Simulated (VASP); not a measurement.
# Mg7Te (P-6m2) in VASP: a series of runs

Runs on Mg7Te. Level: PBE. Tasks: relaxation of cell and atoms.

Program: VASP 6.6.1. These are calculated values, not measurements. Logs are shortened: lines on timing, memory, paths and dates and some standing lists are left out, and cuts for length are marked.

**1. The cell of the first run**

Symmetry: P-6m2, No. 187, hexagonal system. The conventional cell has a = 6.553 Å, b = 6.553 Å, c = 5.279 Å, α = 90.00°, β = 90.00°, γ = 120.00°. Within 4.3 Å of Mg (site symmetry mm2) lie 10 Mg at 3.25 to 3.28 Å and 2 Te at 3.28 Å. Within 4.3 Å of Mg (site symmetry mm2) lie 2 Te at 3.24 Å and 10 Mg at 3.24 to 3.31 Å. Mg (site symmetry -6m2) has 12 Mg at 3.25 to 3.28 Å within 4.3 Å. Within 4.3 Å of Te (site symmetry -6m2) lie 12 Mg at 3.24 to 3.28 Å.

The cell was generated, and may not be a known phase.

**2. Relaxation of cell and atoms, PBE**

INCAR

```
ALGO     = Normal         # electronic algorithm
EDIFF    = 1E-7           # SCF threshold, eV
EDIFFG   = -0.08          # ionic threshold
ENCUT    = 600            # plane-wave cutoff, eV
GGA      = PE             # functional
GGA_COMPAT= F            
IBRION   = 2              # ionic algorithm
ISIF     = 3              # what is computed and relaxed
ISMEAR   = 0              # smearing method
LASPH    = T              # aspherical terms in the spheres
LCHARG   = F              # write CHGCAR
LREAL    = F              # projectors in reciprocal space
LWAVE    = F              # write WAVECAR
NELM     = 120            # most SCF steps
NELMIN   = 4            
NSW      = 36             # ionic steps
PREC     = Accurate       # precision mode
SIGMA    = 0.2            # smearing width, eV
```

KPOINTS

```
k-points
0
Gamma
  3 3 3
```

POSCAR

```
Mg7Te
1.0
    6.5526648200      0.0000000000      0.0000000000
   -3.2763324100      5.6747741900      0.0000000000
    0.0000000000      0.0000000000      5.2789073000
Mg Te
7 1
Direct
    0.9996074400      0.4998037200      0.0000000000
    0.5001962800      0.0003925600      0.0000000000
    0.5001962800      0.4998037200      0.0000000000
    0.1649293900      0.8350706100      0.5000000000
    0.1649293900      0.3298587800      0.5000000000
    0.6701412200      0.8350706100      0.5000000000
    0.6666666700      0.3333333300      0.5000000000
    0.0000000000      0.0000000000      0.0000000000
```

Potentials or basis: VASP PAW PBE potentials, release 64 (Mg, Te).

On the command line:

```bash
> cat potpaw_PBE.64/Mg/POTCAR potpaw_PBE.64/Te/POTCAR > POTCAR
> mpirun -np 1 vasp_std > vasp.out
```

OUTCAR:

```text
EDIFF = 1E-7
   EDIFFG = -0.08
   ENCUT = 600
   GGA = PE
   IBRION = 2
   ISIF = 3
   ISMEAR = 0
   LASPH = T
   LREAL = F
   NELM = 120
   NELMIN = 4
   NSW = 36
   PREC = Accurate

 ion  position               nearest neighbor table
   1  1.000  0.500  0.000-   7 3.25   7 3.25   4 3.25   4 3.25   5 3.25   5 3.25   2 3.27   3 3.27
                             8 3.28   8 3.28   2 3.28   3 3.28
   2  0.500  0.000  0.000-   7 3.25   7 3.25   4 3.25   4 3.25   6 3.25   6 3.25   1 3.27   3 3.27
                             8 3.28   8 3.28   3 3.28   1 3.28
   3  0.500  0.500  0.000-   7 3.25   7 3.25   6 3.25   6 3.25   5 3.25   5 3.25   2 3.27   1 3.27
                             8 3.28   8 3.28   2 3.28   1 3.28
   4  0.165  0.835  0.500-   8 3.24   8 3.24   5 3.24   6 3.24   1 3.25   1 3.25   2 3.25   2 3.25
                             7 3.28   7 3.28   5 3.31   6 3.31
   5  0.165  0.330  0.500-   8 3.24   8 3.24   4 3.24   6 3.24   1 3.25   1 3.25   3 3.25   3 3.25
                             7 3.28   7 3.28   4 3.31   6 3.31
   6  0.670  0.835  0.500-   8 3.24   8 3.24   5 3.24   4 3.24   3 3.25   3 3.25   2 3.25   2 3.25
                             7 3.28   7 3.28   5 3.31   4 3.31
   7  0.667  0.333  0.500-   2 3.25   2 3.25   1 3.25   1 3.25   3 3.25   3 3.25   6 3.28   5 3.28
                             4 3.28   4 3.28   6 3.28   5 3.28
   8  0.000  0.000  0.000-   5 3.24   5 3.24   4 3.24   4 3.24   6 3.24   6 3.24   1 3.28   3 3.28
                             3 3.28   1 3.28   2 3.28   2 3.28

  LATTYP: Found a hexagonal cell.
 ALAT       =     6.5526648200
 C/A-ratio  =     0.8056122883

  Lattice vectors:

 A1 = (   6.5526648200,   0.0000000000,   0.0000000000)
 A2 = (  -3.2763324100,   5.6747741900,   0.0000000000)
 A3 = (   0.0000000000,   0.0000000000,   5.2789073000)

Analysis of symmetry for initial positions (statically):
=====================================================================
 Subroutine PRICEL returns:
 Original cell was already a primitive cell.

 Routine SETGRP: Setting up the symmetry group for a
 hexagonal supercell.

 Subroutine GETGRP returns: Found 12 space group operations
 (whereof 12 operations were pure point group operations)
 out of a pool of 24 trial point group operations.

The static configuration has the point symmetry D_3h.

Analysis of symmetry for dynamics (positions and initial velocities):
=====================================================================
 Subroutine PRICEL returns:
 Original cell was already a primitive cell.

 Routine SETGRP: Setting up the symmetry group for a
 hexagonal supercell.

 Subroutine GETGRP returns: Found 12 space group operations
 (whereof 12 operations were pure point group operations)
 out of a pool of 24 trial point group operations.

The dynamic configuration has the point symmetry D_3h.

[... 91 lines left out ...]
   EDIFF  = 0.1E-06   stopping-criterion for ELM
   LREAL  =      F    real-space projection
   EDIFFG = -.8E-01   stopping-criterion for IOM
   NSW    =     36    number of steps for IOM
   IBRION =      2    ionic relax: 0-MD 1-quasi-New 2-CG
   NFREE  =      1    steps in history (QN), initial steepest desc. (CG)
   ISIF   =      3    stress and relaxation
   ISYM   =      2    0-nonsym 1-usesym 2-fastsym
   POTIM  = 0.5000    time-step for ionic-motion
   TEBEG  =    0.0;   TEEND  =   0.0 temperature during run
   PSTRESS=    0.0 pullay stress
   NELECT =      20.0000    total number of electrons
   NUPDOWN=      -1.0000    fix difference up-down
   EMIN   =  10.00;   EMAX   =-10.00  energy-range for DOS
   EFERMI =   0.00;   METHOD = LEGACY
   ISMEAR =     0;   SIGMA  =   0.20  broadening in eV -4-tet -1-fermi 0-gaus
   EFERMI_NEDOS =   21; number of points for ismear=-14 and -15
   IALGO  =     38    algorithm
   IMIX   =      4    mixing-type and parameters
     AMIX     =   0.40;   BMIX     =  1.00
     AMIX_MAG =   1.60;   BMIX_MAG =  1.00
  volume/ion in A,a.u.               =      24.54       165.58
  Fermi-wavevector in a.u.,A,eV,Ry     =   0.764624  1.444930  7.954646  0.584650
  Thomas-Fermi vector in A             =   1.864567
   LORBIT       =      0    0 simple, 1 ext, 2 COOP (PROOUT), +10 PAW based schemes
   GGA     = PE    functional components
   LHFCALC =     F    Hartree Fock is set to
   AEXX    =    0.0000 exact exchange contribution
   IVDW    =     0    specifies the selected vdW correction
   LEPSILON=     F    determine dielectric tensor
   LRPA    =     F    only Hartree local field effects (RPA)
 conjugate gradient relaxation of ions
 non-spin polarized calculation
 Gauss-broadening in eV      SIGMA  =   0.20
  energy-cutoff  :      600.00
  volume of cell :      196.30
 maximum number of plane-waves:      6571
 NGX is ok and might be reduce to    54

--------------------------------------- Ionic step        1  -------------------------------------------

 number of electron      20.0000000 magnetization

 Free energy of the ion-electron system (eV)
  ---------------------------------------------------
  ext. energy  EPLUGINS =         0.00000000
  ---------------------------------------------------
  free energy    TOTEN  =       -14.26791696 eV

  energy without entropy =      -14.16619797  energy(sigma->0) =      -14.21705747

------------------------ aborting loop because EDIFF is reached ----------------------------------------

  FORCE on cell =-STRESS in cart. coord.  units (eV):
  Direction    XX          YY          ZZ          XY          YZ          ZX
  --------------------------------------------------------------------------------------
  -------------------------------------------------------------------------------------
  Total       -2.8479040     -2.8479040     -0.5878842      0.0000000      0.0000000      0.0000000
  in kB      -23.2447755    -23.2447755     -4.7983483      0.0000000      0.0000000      0.0000000
  external PRESSURE =     -17.0959664 kB  Pullay stress =       0.0000000 kB
[... 155 lines left out ...]
--------------------------------------- Ionic step        5  -------------------------------------------

 number of electron      20.0000000 magnetization

 Free energy of the ion-electron system (eV)
  ---------------------------------------------------
  ext. energy  EPLUGINS =         0.00000000
  ---------------------------------------------------
  free energy    TOTEN  =       -14.39733900 eV

  energy without entropy =      -14.29629672  energy(sigma->0) =      -14.34681786

 E-fermi :   3.8549     XC(G=0):  -8.7594

 val. band max:        3.8174609664   @ k =   0.0000   0.0000   0.3333
 cond. band min:       3.8943686052   @ k =   0.3333  -0.0000   0.3333
 fundamental gap:      0.0769076388
 Fermi energy:         3.8548677563

 k-point     1 :       0.0000    0.0000    0.0000
  band No.  band energies     occupation
      1      -8.3572      2.00000
      2      -2.0603      2.00000
      3      -0.7401      2.00000
      4      -0.7401      2.00000
      5      -0.2379      2.00000
      6       1.5111      2.00000
      7       1.5111      2.00000
      8       1.5595      2.00000
      9       1.7883      2.00000
     10       3.6070      1.92038
     11       4.7355      0.00000
     12       5.0336      0.00000
     13       5.0336      0.00000
     14       5.9585      0.00000
[... 124 lines left out ...]
  FREE ENERGIE OF THE ION-ELECTRON SYSTEM (eV)
  ---------------------------------------------------
  free  energy   TOTEN  =       -14.3973389966 eV

  energy  without entropy=      -14.2962967209  energy(sigma->0) =      -14.34681786

 reached required accuracy - stopping structural energy minimisation
```

CONTCAR:

```text
Mg7Te
   1.00000000000000
     6.3551082849662714    0.0000000000000000    0.0000000000000000
    -3.1775541424831357    5.5036852125771274    0.0000000000000000
     0.0000000000000000    0.0000000000000000    5.3344967088830471
  Mg              Te
     7     1
Direct
     0.9966758888580695    0.4983379444290523    0.0000000000000000
     0.5016620555709477    0.0033241111419025    0.0000000000000000
     0.5016620555709757    0.4983379444290523    0.0000000000000000
     0.1717780150144183    0.8282219849857099    0.5000000000000000
     0.1717780150142902    0.3435560300285875    0.5000000000000000
     0.6564439699712842    0.8282219849857099    0.5000000000000000
     0.6666666699999979    0.3333333300000021    0.5000000000000000
     0.0000000000000000    0.0000000000000000    0.0000000000000000

  0.00000000E+00  0.00000000E+00  0.00000000E+00
  0.00000000E+00  0.00000000E+00  0.00000000E+00
  0.00000000E+00  0.00000000E+00  0.00000000E+00
  0.00000000E+00  0.00000000E+00  0.00000000E+00
  0.00000000E+00  0.00000000E+00  0.00000000E+00
  0.00000000E+00  0.00000000E+00  0.00000000E+00
  0.00000000E+00  0.00000000E+00  0.00000000E+00
  0.00000000E+00  0.00000000E+00  0.00000000E+00
```

Wall time 2.3 min (1 thread of Intel Xeon 8481C, shared host); peak memory 0.36 GiB.

What came out:

* Free energy: -14.3973 eV
* Relaxed volume: 23.32 Å³/atom
* Relaxed cell: a = 6.355 Å, b = 6.355 Å, c = 5.334 Å, α = 90.00°, β = 90.00°, γ = 120.00°
* Space group after relaxing (to 0.1 Å): P-6m2 (No. 187)
* Energy gained by relaxing: 16.2 meV/atom
* Ionic steps: 5
* Pressure after relaxing: 0.1 GPa
* Largest force after relaxing: 0.023 eV/Å
* Band gap on the k mesh: zero (bands 10 and 11 overlap by 0.72 eV)

Forces in eV/Å, atoms in the order of the input:
```
Mg  -0.009 -0.005  0.000
Mg   0.000  0.010  0.000
Mg   0.009 -0.005  0.000
Mg   0.020 -0.011  0.000
Mg   0.000  0.023  0.000
Mg  -0.020 -0.011  0.000
Mg   0.000  0.000  0.000
Te   0.000  0.000  0.000
```

Stress tensor (GPa, compression positive):
```
 0.20  0.00  0.00
 0.00  0.20  0.00
 0.00  0.00 -0.16
```

Step by step:
| step | energy change (eV) | largest force (eV/Å) | pressure (GPa) | volume (Å³) |
| --- | --- | --- | --- | --- |
| 1 | 0.0000 | 0.3343 | -1.71 | 196.30 |
| 2 | -0.0841 | 0.3115 | -0.46 | 188.94 |
| 3 | -0.0999 | 0.2874 | 0.43 | 184.58 |
| 4 | -0.1174 | 0.1941 | 0.28 | 185.30 |
| 5 | -0.1294 | 0.0226 | 0.08 | 186.58 |

Final structure:
```xyz
8
Lattice="6.3551 0.0000 0.0000 -3.1776 5.5037 0.0000 0.0000 0.0000 5.3345" Properties=species:S:1:pos:R:3 pbc="T T T"
Mg    4.7505    2.7427    0.0000
Mg    3.1776    0.0183    0.0000
Mg    1.6046    2.7427    0.0000
Mg   -1.5401    4.5583    2.6672
Mg    0.0000    1.8908    2.6672
Mg    1.5401    4.5583    2.6672
Mg    3.1776    1.8346    2.6672
Te    0.0000    0.0000    0.0000
```

Caveat: the k points lie up to 0.39 Å⁻¹ apart in the final cell, too coarse for converged energies and pressures of a metal; semilocal functionals underestimate gaps, and a narrow one can read as zero; spin-orbit coupling is left out, which moves the levels of the heavy elements.

**3. Relaxation of cell and atoms, PBE**

This run uses another cell than the first one, of 25.59 Å³/atom.

INCAR

```
PREC = Accurate
ENCUT = 600
EDIFF = 1E-7
ISMEAR = 0
SIGMA = 0.2
LREAL = False
LASPH = True
NELM = 120
ALGO = Normal
ISIF = 3
LWAVE = False
LCHARG = False
GGA = PE
IBRION = 2
NSW = 36
EDIFFG = -0.08
GGA_COMPAT = False
NELMIN = 4
```

KPOINTS

```
Automatic mesh
0
Gamma
  3 3 3
```

POSCAR

```
Mg7Te
1.0
    6.6329435900      0.0000000000      0.0000000000
   -3.3164717900      5.7442976500      0.0000000000
    0.0000000000      0.0000000000      5.3734534500
Mg Te
7 1
Direct
    0.1665937900      0.3331875700      0.5000000000
    0.6668124300      0.8334062100      0.5000000000
    0.1665937900      0.8334062100      0.5000000000
    0.8321114600      0.1678885400      0.0000000000
    0.3357770800      0.1678885400      0.0000000000
    0.8321114600      0.6642229200      0.0000000000
    0.3333333300      0.6666666700      0.0000000000
    0.6666666700      0.3333333300      0.5000000000
```

Potentials or basis: VASP PAW PBE potentials, release 64 (Mg, Te).

On the command line:

```bash
> cat potpaw_PBE.64/Mg/POTCAR potpaw_PBE.64/Te/POTCAR > POTCAR
> mpirun -np 1 vasp_std > vasp.out
```

Wall time 3.1 min (1 thread of Intel Xeon 8481C, shared host); peak memory 0.39 GiB.

It converged, with:

```
Free energy                           : -14.3976 eV
Relaxed volume                        : 23.28 Å³/atom
Relaxed cell                          : a = 6.354 Å, b = 6.354 Å, c = 5.327 Å, α = 90.00°, β = 90.00°, γ = 120.00°
Space group after relaxing (to 0.1 Å) : P-6m2 (No. 187)
Energy gained by relaxing             : 29.8 meV/atom
Ionic steps                           : 6
Pressure after relaxing               : 0.1 GPa
Largest force after relaxing          : 0.010 eV/Å
Band gap on the k mesh                : zero (bands 10 and 11 overlap by 0.72 eV)
```

Forces in eV/Å, atoms in the order of the input:
```
Mg   0.000  0.010  0.000
Mg  -0.009 -0.005  0.000
Mg   0.009 -0.005  0.000
Mg   0.005 -0.003  0.000
Mg  -0.005 -0.003  0.000
Mg   0.000  0.005  0.000
Mg   0.000  0.000  0.000
Te   0.000  0.000  0.000
```

Stress tensor (GPa, compression positive):
```
 0.25  0.00  0.00
 0.00  0.25  0.00
 0.00  0.00 -0.07
```

The path:
```tsv
step	energy change (eV)	largest force (eV/Å)	pressure (GPa)	volume (Å³)
1	0.0000	0.2828	-2.86	204.74
2	-0.1883	0.2911	-0.91	191.48
3	-0.2107	0.2875	0.15	185.96
4	-0.2108	0.2871	0.23	185.58
5	-0.2251	0.2059	0.19	185.79
6	-0.2385	0.0102	0.14	186.28
```

Final structure:
```
Mg Te
1.0
     6.35414    0.00000    0.00000
    -3.17707    5.50285    0.00000
     0.00000    0.00000    5.32739
Mg Te
7 1
Cartesian
  0.0000 1.8527 2.6637
  1.5726 4.5765 2.6637
  -1.5726 4.5765 2.6637
  4.8171 0.8874 5.3274
  1.5370 0.8874 5.3274
  3.1771 3.7280 0.0000
  0.0000 3.6686 0.0000
  3.1771 1.8343 2.6637
```

Levels at points of the mesh, in eV from the Fermi level:
| k point | band 6 | band 7 | band 8 | band 9 | band 10 | band 11 | band 12 | band 13 | band 14 | band 15 |
| --- | --- | --- | --- | --- | --- | --- | --- | --- | --- | --- |
| (0.00, 0.00, 0.00) | -2.35 | -2.35 | -2.30 | -2.05 | -0.25 | 0.89 | 1.19 | 1.19 | 2.11 | 2.11 |

Caveat: the k points lie up to 0.39 Å⁻¹ apart in the final cell, too coarse for converged energies and pressures of a metal; semilocal functionals underestimate gaps, and a narrow one can read as zero; spin-orbit coupling is left out, which moves the levels of the heavy elements.

The gap in the log of VASP goes by the Fermi energy; the results here count the filled bands.